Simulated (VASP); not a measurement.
Here is a VASP 6.6.1 calculation.

Contents of INCAR:

```
SYSTEM = SiIrRu
PREC = Accurate ; ENCUT = 500
EDIFF = 1E-6 ; ISMEAR = -1
SIGMA = 0.1 ; LREAL = .FALSE.
LASPH = .TRUE. ; NELM = 200
ALGO = Normal ; ISIF = 2
LWAVE = .FALSE. ; LCHARG = .FALSE.
LMAXMIX = 4 ; LDAU = .TRUE.
LDAUTYPE = 2 ; LDAUL = -1 2 -1
LDAUU = 0 0.72 0 ; LDAUJ = 0 0 0
LDAUPRINT = 1 ; GGA = PE
NBANDS = 36 ; GGA_COMPAT = .FALSE.
```

Contents of KPOINTS:

```
Automatic mesh
0
G
  5 5 3
  0 0 0
```

POSCAR

```
SiIrRu
1.0
    3.8160670000      0.0000000000      0.0000000000
    0.0000000000      3.8160670000      0.0000000000
    0.0000000000      0.0000000000      6.0995030000
Si Ru Ir
2 2 2
Direct
    0.2500000000      0.2500000000      0.1750000000
    0.7500000000      0.7500000000      0.8250000000
    0.7500000000      0.2500000000      0.0000000000
    0.2500000000      0.7500000000      0.0000000000
    0.2500000000      0.2500000000      0.6790000000
    0.7500000000      0.7500000000      0.3210000000
```

Potentials or basis: VASP PAW PBE potentials, release 64 (Si, Ru_pv, Ir).

Command:

```bash
$ cat potpaw_PBE.64/Si/POTCAR potpaw_PBE.64/Ru_pv/POTCAR potpaw_PBE.64/Ir/POTCAR > POTCAR
$ mpirun -np 1 vasp_std > vasp.out
```

Task: Estimate the band gap on the k mesh.

Result: Zero (bands 27 and 28 overlap by 0.43 eV).

Task: Predict the largest force.

Result: 7.361 eV/Å.

Task: What does it give for the pressure?

Result: 25.0 GPa.

Stress tensor (GPa, compression positive):
```
31.07  0.00  0.00
 0.00 31.07  0.00
 0.00  0.00 12.83
```

Caveat: the stress differs along the axes, from 13 to 31 GPa; spin-orbit coupling is left out, which moves the levels of the heavy elements; U without spin polarisation on a metal has little footing; the U is typed as a test and isn't derived for this compound; forces of over 1 eV/Å act on the atoms, so gaps and moduli don't describe the material at rest.

The PBE+U single point behind this (6 atoms in its input) took 68 s on one MPI rank of Intel Xeon (Emerald Rapids). The host was shared with other jobs.
